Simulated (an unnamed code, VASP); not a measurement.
**Two plane-wave programs on Fe**

File POSCAR:

```
Fe
1.0
    0.0000000000      1.8210000000      1.8210000000
    1.8210000000      0.0000000000      1.8210000000
    3.6420000000      3.6420000000      0.0000000000
Fe
2
Direct
    0.0000000000      0.0000000000      0.0000000000
    0.0000000000      0.0000000000      0.5000000000
```

Contents of INCAR.step1:

```
SYSTEM = Fe
ALGO = Normal
EDIFF = 1E-5
ENCUT = 660
GGA = PE
GGA_COMPAT = .False.
ISMEAR = -1
ISPIN = 2
LASPH = .True.
LCHARG = .False.
LMAXMIX = 4
LREAL = .False.
LWAVE = .True.
MAGMOM = 3.2 3.2
NBANDS = 19
NELM = 200
PREC = Accurate
SIGMA = 0.05
```

Contents of INCAR.step2:

```
SYSTEM = Fe
ALGO = Normal
EDIFF = 1E-6
ENCUT = 660
GGA_COMPAT = .False.
ISIF = 2
ISMEAR = -1
ISPIN = 2
ISTART = 1
LASPH = .True.
LCHARG = .False.
LMAXMIX = 4
LMIXTAU = .True.
LORBIT = 11
LREAL = .False.
LWAVE = .False.
MAGMOM = 3.2 3.2
METAGGA = R2SCAN
NBANDS = 19
NELM = 200
PREC = Accurate
SIGMA = 0.05
```

Contents of KPOINTS:

```
k-points
0
Gamma
  14 14 7
  0 0 0
```

Input for the unnamed code:

```yaml
crystal:
  lattice:
    - [0.0, 1.821, 1.821]
    - [1.821, 0.0, 1.821]
    - [3.642, 3.642, 0.0]
  atoms:
    - { symbol: Fe, position: [0.0, 0.0, 0.0] }
    - { symbol: Fe, position: [0.0, 0.0, 0.5] }
hamiltonian:
  xc: r2scan
  pseudopotentials: { kind: paw }
basis:
  ecutwfc: 500
kpoints:
  mp_grid: { grid: [14, 14, 7] }
scf:
  occupations: { method: fermi_dirac, width: 0.05 }
  lower_state_search: "off"
output:
  forces: true
  stress: true
magnetization:
  spin_polarized: true
```

Alike in both runs: task single point; functional r2SCAN; k mesh 14 × 14 × 7; occupations fermi-dirac, width 0.05 eV; collinear spin.

|  | VASP | unnamed code |
| --- | --- | --- |
| version | VASP 6.6.1 | unnamed code |
| potentials or method | VASP PAW PBE potentials, release 64 (Fe) | PAW, plane waves, scalar-relativistic |
| plane-wave cutoff (eV) | 660 | 500 |
| valence electrons in the cell | 16 | 32 |

|  | VASP | unnamed code | unnamed code less VASP |
| --- | --- | --- | --- |
| pressure (GPa) | -0.3 | 0.2 | +0.51 |
| net moment per atom (μB) | 2.78 | 2.78 | +0.004 |
| size of the moment on the site where the two differ most (μB) | 2.83 | 2.91 | +0.071 |

VASP's potentials were made for PBE, not for r2SCAN. Site moments also hang on the region over which each program counts them. With one functional, cell and mesh, what is left measures potentials, basis and numerics. VASP's potentials hold 16 valence electrons a cell and the unnamed code's 32, so a difference there can come from the potentials and not from the codes. The unnamed code's warnings: no starting moments.
